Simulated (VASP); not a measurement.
# Ba (P4/mmm) in VASP: further runs, part 2 of 2

VASP 6.6.1.

## Step 3: Single point, PBE

This run uses another cell than the first one, of 61.55 Å³/atom.

INCAR reads:

```
PREC = Accurate ; ENCUT = 520
EDIFF = 1E-6 ; ISMEAR = 0
SIGMA = 0.1 ; LREAL = F
LASPH = T ; NELM = 100
ALGO = Fast ; ISIF = 2
LWAVE = F ; LCHARG = F
GGA = PE ; NBANDS = 11
```

KPOINTS reads:

```
regular mesh
0
Gamma
  14 14 14
```

POSCAR reads:

```
Ba
1.0
    3.9501049402      0.0000000000      0.0000000000
    0.0000000000      3.9501049402      0.0000000000
    0.0000000000      0.0000000000      3.9446882741
Ba
1
Direct
    0.0000000000      0.0000000000      0.0000000000
```

Potentials or basis: VASP PAW PBE potentials, release 64 (Ba_sv).

The run is started by

```
cat potpaw_PBE.64/Ba_sv/POTCAR > POTCAR
mpirun -np 1 vasp_std > vasp.out
```

OUTCAR:

```text
PREC = Accurate
   ENCUT = 520
   EDIFF = 1E-6
   ISMEAR = 0
   LREAL = F
   LASPH = T
   NELM = 100
   ISIF = 2
   GGA = PE

 ion  position               nearest neighbor table
   1  0.000  0.000  0.000-

  LATTYP: Found a simple tetragonal cell.
 ALAT       =     3.9501049402
 C/A-ratio  =     0.9986287286

  Lattice vectors:

 A1 = (   3.9501049402,   0.0000000000,   0.0000000000)
 A2 = (   0.0000000000,   3.9501049402,   0.0000000000)
 A3 = (   0.0000000000,   0.0000000000,   3.9446882741)

Analysis of symmetry for initial positions (statically):
=====================================================================
 Subroutine PRICEL returns:
 Original cell was already a primitive cell.

 Routine SETGRP: Setting up the symmetry group for a
 simple tetragonal supercell.

 Subroutine GETGRP returns: Found 16 space group operations
 (whereof 16 operations were pure point group operations)
 out of a pool of 16 trial point group operations.

The static configuration has the point symmetry D_4h.

Analysis of symmetry for dynamics (positions and initial velocities):
=====================================================================
 Subroutine PRICEL returns:
 Original cell was already a primitive cell.

 Routine SETGRP: Setting up the symmetry group for a
 simple tetragonal supercell.

 Subroutine GETGRP returns: Found 16 space group operations
 (whereof 16 operations were pure point group operations)
 out of a pool of 16 trial point group operations.

The dynamic configuration has the point symmetry D_4h.

 Subroutine INISYM returns: Found 16 space group operations
 (whereof 16 operations are pure point group operations),
 and found     1 'primitive' translations

----------------------------------------------------------------------------------------

                                     Primitive cell

  volume of cell :      61.5503

  direct lattice vectors                    reciprocal lattice vectors
     3.950104940  0.000000000  0.000000000     0.253157831  0.000000000  0.000000000
     0.000000000  3.950104940  0.000000000     0.000000000  0.253157831  0.000000000
     0.000000000  0.000000000  3.944688274     0.000000000  0.000000000  0.253505456

  length of vectors
     3.950104940  3.950104940  3.944688274     0.253157831  0.253157831  0.253505456

  position of ions in fractional coordinates (direct lattice)
     0.000000000  0.000000000  0.000000000

  ion indices of the primitive-cell ions
   primitive index   ion index
                 1           1

----------------------------------------------------------------------------------------

 KPOINTS: regular mesh

Automatic generation of k-mesh.
 Grid dimensions read from file:
 generate k-points for:   14   14   14

 Generating k-lattice:

  Cartesian coordinates                     Fractional coordinates (reciprocal lattice)
     0.018082702  0.000000000  0.000000000     0.071428571  0.000000000  0.000000000
     0.000000000  0.018082702  0.000000000     0.000000000  0.071428571  0.000000000
     0.000000000  0.000000000  0.018107533     0.000000000  0.000000000  0.071428571

  Length of vectors
     0.018082702  0.018082702  0.018107533

  Shift w.r.t. Gamma in fractional coordinates (k-lattice)
     0.000000000  0.000000000  0.000000000

 Subroutine IBZKPT returns following result:
 ===========================================

 Found    288 irreducible k-points:

 Following reciprocal coordinates:
            Coordinates               Weight
  0.000000  0.000000  0.000000      1.000000
  0.071429  0.000000  0.000000      4.000000
  0.142857  0.000000  0.000000      4.000000
  0.214286  0.000000  0.000000      4.000000
  0.285714  0.000000  0.000000      4.000000
  0.357143  0.000000  0.000000      4.000000
[... 16 lines left out ...]
  0.285714  0.214286  0.000000      8.000000
  0.357143  0.214286  0.000000      8.000000
 [... further k-points ...]
   k-points           NKPTS =    288   k-points in BZ     NKDIM =    288   number of bands    NBANDS=     11
   number of dos      NEDOS =    301   number of ions     NIONS =      1
   total plane-waves  NPLWV =  27000
   dimension x,y,z NGX =    30 NGY =   30 NGZ =   30
   dimension x,y,z NGXF=    60 NGYF=   60 NGZF=   60
   ions per type =               1
   NGX,Y,Z   is equivalent  to a cutoff of  12.63, 12.63, 12.64 a.u.
   NGXF,Y,Z  is equivalent  to a cutoff of  25.25, 25.25, 25.29 a.u.
 SYSTEM =  unknown system
   PREC   = accura    normal or accurate (medium, high low for compatibility)
   ISTART =      0    job   : 0-new  1-cont  2-samecut
   ICHARG =      2    charge: 1-file 2-atom 10-const
   ISPIN  =      1    spin polarized calculation?
   LNONCOLLINEAR =      F non collinear calculations
   LSORBIT =      F    spin-orbit coupling
   LASPH  =      T    aspherical Exc in radial PAW
   ENCUT  =  520.0 eV  38.22 Ry    6.18 a.u.   7.34  7.34  7.33*2*pi/ulx,y,z
   NELM   =    100;   NELMIN=  2; NELMDL= -5     # of ELM steps
   EDIFF  = 0.1E-05   stopping-criterion for ELM
   LREAL  =      F    real-space projection
   EDIFFG = 0.1E-04   stopping-criterion for IOM
   NSW    =      0    number of steps for IOM
   IBRION =     -1    ionic relax: 0-MD 1-quasi-New 2-CG
   NFREE  =      0    steps in history (QN), initial steepest desc. (CG)
   ISIF   =      2    stress and relaxation
   ISYM   =      2    0-nonsym 1-usesym 2-fastsym
   POTIM  = 0.5000    time-step for ionic-motion
   TEBEG  =    0.0;   TEEND  =   0.0 temperature during run
   PSTRESS=    0.0 pullay stress
   NELECT =      10.0000    total number of electrons
   NUPDOWN=      -1.0000    fix difference up-down
   EMIN   =  10.00;   EMAX   =-10.00  energy-range for DOS
   EFERMI =   0.00;   METHOD = LEGACY
   ISMEAR =     0;   SIGMA  =   0.10  broadening in eV -4-tet -1-fermi 0-gaus
   EFERMI_NEDOS =   21; number of points for ismear=-14 and -15
   IALGO  =     68    algorithm
   IMIX   =      4    mixing-type and parameters
     AMIX     =   0.40;   BMIX     =  1.00
     AMIX_MAG =   1.60;   BMIX_MAG =  1.00
  volume/ion in A,a.u.               =      61.55       415.36
  Fermi-wavevector in a.u.,A,eV,Ry     =   0.893302  1.688096 10.857286  0.797988
  Thomas-Fermi vector in A             =   2.015362
   LORBIT       =      0    0 simple, 1 ext, 2 COOP (PROOUT), +10 PAW based schemes
   GGA     = PE    functional components
   LHFCALC =     F    Hartree Fock is set to
   AEXX    =    0.0000 exact exchange contribution
   IVDW    =     0    specifies the selected vdW correction
   LEPSILON=     F    determine dielectric tensor
   LRPA    =     F    only Hartree local field effects (RPA)
 non-spin polarized calculation
 RMM-DIIS sequential band-by-band and
 Gauss-broadening in eV      SIGMA  =   0.10
  energy-cutoff  :      520.00
  volume of cell :       61.55
 maximum number of plane-waves:      1687
 NGX is ok and might be reduce to    30

 number of electron      10.0000000 magnetization

 number of electron       9.9999999 magnetization

 Free energy of the ion-electron system (eV)
  ---------------------------------------------------
  ext. energy  EPLUGINS =         0.00000000
  ---------------------------------------------------
  free energy    TOTEN  =        -1.59981306 eV

  energy without entropy =       -1.59686865  energy(sigma->0) =       -1.59834086

 E-fermi :   1.6539     XC(G=0):  -7.4674

 val. band max:        1.6150260668   @ k =   0.5000   0.5000   0.5000
 cond. band min:       1.6825857256   @ k =   0.5000   0.4286   0.5000
 fundamental gap:      0.0675596587
 Fermi energy:         1.6539042756

 k-point     1 :       0.0000    0.0000    0.0000
  band No.  band energies     occupation
      1     -27.5114      2.00000
      2     -12.3472      2.00000
      3     -12.3472      2.00000
      4     -12.3436      2.00000
      5      -0.9256      2.00000
      6       1.6958      0.55357
      7       1.6962      0.55001
      8       6.5064      0.00000
      9       6.5154      0.00000
     10       6.5154      0.00000
     11       9.2550      0.00000
[... 309 lines left out ...]
 k-point    24 :       0.3571    0.2143    0.0000
  band No.  band energies     occupation
      1     -27.4415      2.00000
      2     -12.8937      2.00000
      3     -12.5709      2.00000
      4     -12.2655      2.00000
      5       0.9422      2.00000
      6       2.1193      0.00000
      7       3.0504      0.00000
      8       4.2695      0.00000
      9       4.7265      0.00000
     10       5.7159      0.00000
     11       7.8896      0.00000

 [... further k-points ...]

------------------------ aborting loop because EDIFF is reached ----------------------------------------

  FORCE on cell =-STRESS in cart. coord.  units (eV):
  Direction    XX          YY          ZZ          XY          YZ          ZX
  --------------------------------------------------------------------------------------
  -------------------------------------------------------------------------------------
  Total        0.0327048      0.0327048      0.0490138      0.0000000     -0.0000000      0.0000000
  in kB        0.8513175      0.8513175      1.2758490      0.0000000     -0.0000000      0.0000000
  external PRESSURE =       0.9928280 kB  Pullay stress =       0.0000000 kB

 VOLUME and BASIS-vectors are now :
 -----------------------------------------------------------------------------
  energy-cutoff  :      520.00
  volume of cell :       61.55
      direct lattice vectors                 reciprocal lattice vectors
     3.950104940  0.000000000  0.000000000     0.253157831  0.000000000  0.000000000
     0.000000000  3.950104940  0.000000000     0.000000000  0.253157831  0.000000000
     0.000000000  0.000000000  3.944688274     0.000000000  0.000000000  0.253505456

 POSITION                                       TOTAL-FORCE (eV/Angst)
 -----------------------------------------------------------------------------------
      0.00000      0.00000      0.00000         0.000000      0.000000      0.000000
 -----------------------------------------------------------------------------------
    total drift:                                0.000000      0.000000     -0.000000

  FREE ENERGIE OF THE ION-ELECTRON SYSTEM (eV)
  ---------------------------------------------------
  free  energy   TOTEN  =        -1.5998130622 eV

  energy  without entropy=       -1.5968686529  energy(sigma->0) =       -1.59834086
```

Run time: 3.8 min. Hardware: 1 thread of Intel Xeon 8259CL, shared host; peak memory 0.32 GiB.

What came out:

- Free energy: -1.5998 eV
- Pressure: 0.1 GPa
- Band gap on the k mesh: zero (bands 5 and 6 overlap by 0.09 eV)

Caveat: spin-orbit coupling is left out, which moves the levels of the heavy elements.

## Step 4: Single point, PBE

This run uses another cell than the first one, of 61.55 Å³/atom.

INCAR reads:

```
SYSTEM = Ba
PREC = Accurate ; ENCUT = 520
EDIFF = 1E-6 ; ISMEAR = 0
SIGMA = 0.1 ; LREAL = .False.
LASPH = .True. ; NELM = 60
ALGO = Fast ; ISIF = 2
LWAVE = .False. ; LCHARG = .True.
GGA = PE ; LELF = .True.
LVHAR = .True. ; NBANDS = 11
```

KPOINTS reads:

```
Automatic mesh
0
Gamma
  14 14 14
  0 0 0
```

POSCAR is that of step 3.

The run is started by

```
cat potpaw_PBE.64/Ba_sv/POTCAR > POTCAR
mpirun -np 1 vasp_std > vasp.out
```

Wall time 3.7 min (1 thread of Intel Xeon 8259CL, shared host); peak memory 0.32 GiB.

Results (log left out):

```yaml
Free_energy: -1.5998 eV
Pressure: 0.1 GPa
Band_gap_on_the_k_mesh: zero (bands 5 and 6 overlap by 0.09 eV)
```

Levels at points of the mesh, in eV from the Fermi level:
| k point | band 1 | band 2 | band 3 | band 4 | band 5 | band 6 | band 7 | band 8 | band 9 | band 10 |
| --- | --- | --- | --- | --- | --- | --- | --- | --- | --- | --- |
| (0.00, 0.00, 0.00) | -29.17 | -14.00 | -14.00 | -14.00 | -2.58 | 0.04 | 0.04 | 4.85 | 4.86 | 4.86 |
| (0.50, 0.00, 0.00) | -29.11 | -14.71 | -13.93 | -13.93 | -0.70 | 0.61 | 0.79 | 2.62 | 2.63 | 5.12 |
| (0.50, 0.50, 0.00) | -29.05 | -14.60 | -14.60 | -13.87 | -1.00 | 0.69 | 3.12 | 3.12 | 3.37 | 3.37 |
| (0.00, 0.00, 0.50) | -29.11 | -14.71 | -13.93 | -13.93 | -0.69 | 0.62 | 0.80 | 2.61 | 2.61 | 5.11 |
| (0.50, 0.00, 0.50) | -29.05 | -14.61 | -14.60 | -13.87 | -1.00 | 0.70 | 3.10 | 3.11 | 3.37 | 3.37 |
| (0.50, 0.50, 0.50) | -28.99 | -14.52 | -14.51 | -14.51 | -0.05 | -0.05 | -0.04 | 3.94 | 6.51 | 6.69 |

Caveat: spin-orbit coupling is left out, which moves the levels of the heavy elements.

The gap in the log of VASP goes by the Fermi energy; the results here count the filled bands.